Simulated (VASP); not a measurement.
# AlAs (F-43m) in VASP: a series of runs, part 2 of 2

VASP 6.6.1.

## 3. Vibrations by perturbation theory, LDA

The input, INCAR:

```
SYSTEM = AlAs
ALGO = Normal
EDIFF = 1E-8
ENCUT = 500
GGA_COMPAT = .False.
IBRION = 8
ISIF = 2
ISMEAR = -1
LASPH = .True.
LCHARG = .False.
LREAL = .False.
LWAVE = .False.
NBANDS = 11
NELM = 120
NSW = 1
PREC = Accurate
SIGMA = 0.05
```

The input, KPOINTS:

```
k-points
0
Gamma
  6 6 6
  0 0 0
```

The input, POSCAR:

```
AlAs
1.0
    0.0000000000      2.8304000000      2.8304000000
    2.8304000000      0.0000000000      2.8304000000
    2.8304000000      2.8304000000      0.0000000000
As Al
1 1
Direct
    0.7500000000      0.7500000000      0.7500000000
    0.0000000000      0.0000000000      0.0000000000
```

Potentials or basis: VASP PAW LDA potentials, release 64 (As, Al).

On the command line:

```console
$ cat potpaw_LDA.64/As/POTCAR potpaw_LDA.64/Al/POTCAR > POTCAR
$ mpirun -np 1 vasp_std > vasp.out
```

OUTCAR:

```text
SYSTEM = AlAs
   EDIFF = 1E-8
   ENCUT = 500
   IBRION = 8
   ISIF = 2
   ISMEAR = -1
   LASPH = .True.
   LREAL = .False.
   NELM = 120
   NSW = 1
   PREC = Accurate

 ion  position               nearest neighbor table
   1  0.750  0.750  0.750-   2 2.45   2 2.45   2 2.45   2 2.45
   2  0.000  0.000  0.000-   1 2.45   1 2.45   1 2.45   1 2.45

  LATTYP: Found a face centered cubic cell.
 ALAT       =     5.6608000000

  Lattice vectors:

 A1 = (   0.0000000000,   2.8304000000,   2.8304000000)
 A2 = (   2.8304000000,   0.0000000000,   2.8304000000)
 A3 = (   2.8304000000,   2.8304000000,   0.0000000000)

Analysis of symmetry for initial positions (statically):
=====================================================================
 Subroutine PRICEL returns:
 Original cell was already a primitive cell.

 Routine SETGRP: Setting up the symmetry group for a
 face centered cubic supercell.

 Subroutine GETGRP returns: Found 24 space group operations
 (whereof 24 operations were pure point group operations)
 out of a pool of 48 trial point group operations.

The static configuration has the point symmetry T_d .

Analysis of symmetry for dynamics (positions and initial velocities):
=====================================================================
 Subroutine PRICEL returns:
 Original cell was already a primitive cell.

 Routine SETGRP: Setting up the symmetry group for a
 face centered cubic supercell.

 Subroutine GETGRP returns: Found 24 space group operations
 (whereof 24 operations were pure point group operations)
[... 398 lines left out ...]
    total drift:                                0.000000      0.000000      0.000000

  FREE ENERGIE OF THE ION-ELECTRON SYSTEM (eV)
  ---------------------------------------------------
  free  energy   TOTEN  =       -10.5012262387 eV

  energy  without entropy=      -10.5012261727  energy(sigma->0) =      -10.50122621

[... ionic steps 2 to 3 ...]

--------------------------------------- Ionic step        4  -------------------------------------------

------------------------ aborting loop because EDIFF is reached ----------------------------------------

[... ionic steps 5 to 6 ...]

--------------------------------------- Ionic step        7  -------------------------------------------

 Free energy of the ion-electron system (eV)
  ---------------------------------------------------
  ---------------------------------------------------
  free energy    TOTEN  =        -0.00579655 eV

  energy without entropy =       -0.00579655

------------------------ aborting loop because EDIFF is reached ----------------------------------------

 INTERNAL STRAIN TENSOR  FOR ION    2  DIRECTION 1   (eV/Angst):
 -----------------------------------------------------------------------------
     0.01099  0.00000  0.00000
     0.00000 -0.00536 -7.31182
     0.00000 -7.31182 -0.00536

 INTERNAL STRAIN TENSOR FOR ION    2 for displacements in x,y,z  (eV/Angst):
          X           Y           Z          XY          YZ          ZX
  --------------------------------------------------------------------------------
  x     0.00000    -0.00000    -0.00000     0.00000    -7.31182     0.00000
  y     0.00000    -0.00000     0.00000     0.00000     0.00000    -7.31182
  z    -0.00000    -0.00000     0.00000    -7.31182     0.00000     0.00000

 SECOND DERIVATIVES (NOT SYMMETRIZED)
 ------------------------------------
               1X          1Y          1Z          2X          2Y          2Z
  1X    -9.143260    0.000000    0.000000    9.143260    0.000000    0.000000
  1Y     0.000000   -9.143260    0.000000    0.000000    9.143260    0.000000
  1Z     0.000000    0.000000   -9.143260    0.000000    0.000000    9.143260
  2X     9.145916    0.000000    0.000000   -9.145916    0.000000    0.000000
  2Y     0.000000    9.145916    0.000000    0.000000   -9.145916    0.000000
  2Z     0.000000    0.000000    9.145916    0.000000    0.000000   -9.145916

 Eigenvectors and eigenvalues of the dynamical matrix
 ----------------------------------------------------

   1 f  =   10.614692 THz    66.694079 2PiTHz  354.068027 cm-1    43.898821 meV
             X         Y         Z           dx          dy          dz
      4.245600  4.245600  4.245600    -0.514504    0.000000    0.000000
      0.000000  0.000000  0.000000     0.857488   -0.000000    0.000000
[... 21 lines left out ...]
   6 f/i=    0.000680 THz     0.004273 2PiTHz    0.022685 cm-1     0.002813 meV
             X         Y         Z           dx          dy          dz
      4.245600  4.245600  4.245600     0.368074   -0.709629    0.310214
      0.000000  0.000000  0.000000     0.220849   -0.425787    0.186133

--------------------------------------------------------------------------------------------------------

 ELASTIC MODULI CONTR FROM IONIC RELAXATION (kBar)
 Direction    XX          YY          ZZ          XY          YZ          ZX
 --------------------------------------------------------------------------------
 XX          -0.0000      0.0000      0.0000     -0.0000      0.0000      0.0000
 YY           0.0000     -0.0000      0.0000     -0.0000     -0.0000     -0.0000
 ZZ           0.0000      0.0000     -0.0000      0.0000     -0.0000      0.0000
 XY          -0.0000     -0.0000      0.0000   -209.1189      0.0000      0.0000
 YZ           0.0000     -0.0000     -0.0000      0.0000   -209.1189      0.0000
 ZX           0.0000     -0.0000      0.0000      0.0000      0.0000   -209.1189
 --------------------------------------------------------------------------------
```

stdout:

```text
POSCAR found type information on POSCAR AsAl
 POSCAR found :  2 types and       2 ions
 scaLAPACK will be used
 LDA part: xc-table for (Slater(with rela. corr.)+CA(PZ))
 , standard interpolation
 POSCAR, INCAR and KPOINTS ok, starting setup
 FFT: planning ... GRIDC
 FFT: planning ... GRID_SOFT
 FFT: planning ... GRID
 WAVECAR not read
 entering main loop
 Linear response reoptimize wavefunctions to high precision
 Linear response DOF=           2
 Linear response progress:
 first order change of Fermi-energy   0.28618E-03
 force on displaced ion       1 direction 1 :  -9.143  -0.000  -0.000
 Linear response progress:
 first order change of Fermi-energy   0.17681E-05
 force on displaced ion       2 direction 1 :  -9.146  -0.000  -0.000
 Linear response finished
```

Wall time 61 s (1 thread of Intel Xeon Platinum 8375C at 2.90GHz (Ice Lake), shared host); peak memory 0.2 GiB.

Results:

| Property | Result |
| --- | --- |
| Highest phonon frequency at Γ, LO-TO splitting left out | 354 cm⁻¹ |

Phonon frequencies in cm⁻¹ (negative: imaginary):
| q point | frequencies |
| --- | --- |
| (0.000, 0.000, 0.000) | 0 0 0 354 354 354 |

## 4. Elastic constants, PBEsol

The input, INCAR:

```
SYSTEM = AlAs
PREC = Accurate ; ENCUT = 500
EDIFF = 1E-8 ; ISMEAR = -1
SIGMA = 0.05 ; LREAL = .FALSE.
LASPH = .TRUE. ; NELM = 120
ALGO = Normal ; ISIF = 3
LWAVE = .FALSE. ; LCHARG = .FALSE.
GGA = PS ; NBANDS = 11
IBRION = 6 ; NFREE = 2
POTIM = 0.015 ; NSW = 1
GGA_COMPAT = .FALSE.
```

The input, KPOINTS:

```
regular mesh
0
G
  6 6 6
  0 0 0
```

POSCAR is that of step 3.

Potentials or basis: VASP PAW PBE potentials, release 64 (As, Al).

On the command line:

```console
$ cat potpaw_PBE.64/As/POTCAR potpaw_PBE.64/Al/POTCAR > POTCAR
$ mpirun -np 1 vasp_std > vasp.out
```

Run time: 4.2 min. Hardware: 1 thread of Intel Xeon Platinum 8375C at 2.90GHz (Ice Lake), shared host; peak memory 0.21 GiB.

It converged, with:

* Elastic constants C11, C12, C44: 112, 58, 52 GPa
* Voigt bulk modulus: 76 GPa
* Highest phonon frequency at Γ, LO-TO splitting left out: 358 cm⁻¹

Phonon frequencies in cm⁻¹ (negative: imaginary):
```csv
q point,frequencies
"(0.000, 0.000, 0.000)",0 0 0 358 358 358
```

Elastic tensor in Voigt notation (GPa, in the Cartesian axes of the cell as first typed):
```
112  58  58   0   0   0
 58 112  58   0   0   0
 58  58 112   0   0   0
  0   0   0  52   0   0
  0   0   0   0  52   0
  0   0   0   0   0  52
```

Clamped-ion elastic tensor (GPa):
```
112  58  58   0   0   0
 58 112  58   0   0   0
 58  58 112   0   0   0
  0   0   0  78   0   0
  0   0   0   0  78   0
  0   0   0   0   0  78
```

On the elastic constants: the cell is under a pressure of 0.84 GPa, the mean of the first three numbers on OUTCAR's first "in kB" line. By the convention of its IBRION = 6 tables, VASP leaves the pressure out of the nine constants of the upper-left block (C11, C12, …, C33). The slopes of stress against strain, which give the moduli and decide stability, include it. So 0.84 GPa was added to those nine, and the others, such as C44, are unchanged. That makes C11 112 GPa in place of 111, and the Voigt bulk modulus 76 GPa in place of 75.

Caveat: the PAW data sets were made with another functional, which shifts forces and pressure a little.
